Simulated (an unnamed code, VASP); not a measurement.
# One calculation of LiF, two programs

```
Li F
1.0
     0.00000    1.99487    1.99487
     1.99487    0.00000    1.99487
     1.99487    1.99487    0.00000
Li F
1 1
Direct
  0.00000 0.00000 0.00000
  0.50000 0.50000 0.50000
```

Alike in both runs: task single point; functional PBE-based screened hybrid with a share of 0.05 of exact exchange and HFSCREEN = 0.5; k mesh 6 × 6 × 6; no spin polarisation.

```csv
,VASP,unnamed code
version,VASP 6.6.1,unnamed code
potentials or method,"VASP PAW PBE potentials, release 64 (Li_sv, F)",plane waves
plane-wave cutoff (eV),520,420
occupations,"gaussian, width 0.01 eV",fixed
valence electrons in the cell,10,10
```

```csv
,VASP,unnamed code,unnamed code less VASP
gap on the k mesh at the Fermi level (eV),9.65,9.65,-0.003
```

VASP's potentials were made for PBE, not for PBE-based screened hybrid. The unnamed code's warnings: stress exchange threshold loose, stress scf threshold loose.

The k mesh is coarse, so the values compare programs but aren't converged. Noted on VASP's run: the cutoff is under 1.25 times that of the potentials, so the pressure is a little rough.

Time and hardware:

|  | VASP | unnamed code |
| --- | --- | --- |
| wall time | not given | 4.6 s |
| run on | 1 core | 4 threads |
| processor | Intel Xeon Platinum 8488C (Sapphire Rapids) | not recorded |
| launch command | `mpirun -np 1 vasp_std > vasp.out` | `dft run input.yaml --threads 4 --pin off --max-ram 3686MiB --backend cpu --events-out ev --progress --plain --runs-dir out` |

Each time is that of a single run on a host shared with other jobs, which can slow it. A run may also have computed things that aren't shown. The unnamed code was a development build. These times show the scale of the cost.
